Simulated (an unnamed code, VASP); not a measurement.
CsPbI2Br in VASP and in the unnamed code

File INCAR:

```
  PREC = Accurate
  ENCUT = 520
  EDIFF = 1E-6
  ISMEAR = 0
  SIGMA = 0.01
  LREAL = False
  LASPH = True
  NELM = 60
  ALGO = Normal
  ISIF = 2
  LWAVE = False
  LCHARG = True
  GGA = CA
  LELF = True
  LVHAR = True
  NBANDS = 30
```

File KPOINTS:

```
regular mesh
0
Gamma
  4 4 4
```

Contents of POSCAR:

```
CsPbI2Br
1.0
    6.3752960000      0.0000000000      0.0000000000
    0.0000000000      6.3752960000      0.0000000000
    0.0000000000      0.0000000000      5.9622200000
Cs Pb I Br
1 1 2 1
Direct
    0.5031371092      0.5000000000      0.5000000000
    0.0000000000      0.0000000000      0.0000000000
    0.0000000000      0.5000000000      0.0000000000
    0.5000000000      0.0000000000      0.0000000000
    0.0000000000      0.0000000000      0.5000000000
```

Input for the unnamed code:

```yaml
crystal:
  lattice:
    - [6.375296, 0.0, 0.0]
    - [0.0, 6.375296, 0.0]
    - [0.0, 0.0, 5.96222]
  atoms:
    - { symbol: Cs, position: [0.5031371092416729, 0.5, 0.5] }
    - { symbol: Pb, position: [0.0, 0.0, 0.0] }
    - { symbol: I, position: [0.0, 0.5, 0.0] }
    - { symbol: I, position: [0.5, 0.0, 0.0] }
    - { symbol: Br, position: [0.0, 0.0, 0.5] }
basis:
  ecutwfc: 462.593566181796
kpoints:
  mp_grid:
    grid: [4, 4, 4]
hamiltonian:
  xc: lda
scf:
  occupations:
    method: fixed
output:
  polarization: {}
```

Alike in both runs: task single point; functional LDA; k mesh 4 × 4 × 4; no spin polarisation.

|  | VASP | unnamed code |
| --- | --- | --- |
| version | VASP 6.6.1 | unnamed code |
| potentials or method | VASP PAW LDA potentials, release 64 (Cs_sv, Pb_d, I, Br), cutoff 520 eV | plane waves, PAW |
| occupations | gaussian, width 0.01 eV | fixed |
| valence electrons in the cell | 44 | 64 |

```tsv
	VASP	unnamed code	unnamed code less VASP
gap on the k mesh at the Fermi level (eV)	1.33	1.35	+0.025
```

LDA's correlation is that of Perdew and Zunger in VASP and of Perdew and Wang (1992) in the unnamed code. VASP's potentials hold 44 valence electrons a cell and the unnamed code's 64, so a difference there can come from the potentials and not from the codes.

Neither program's run includes spin-orbit coupling.
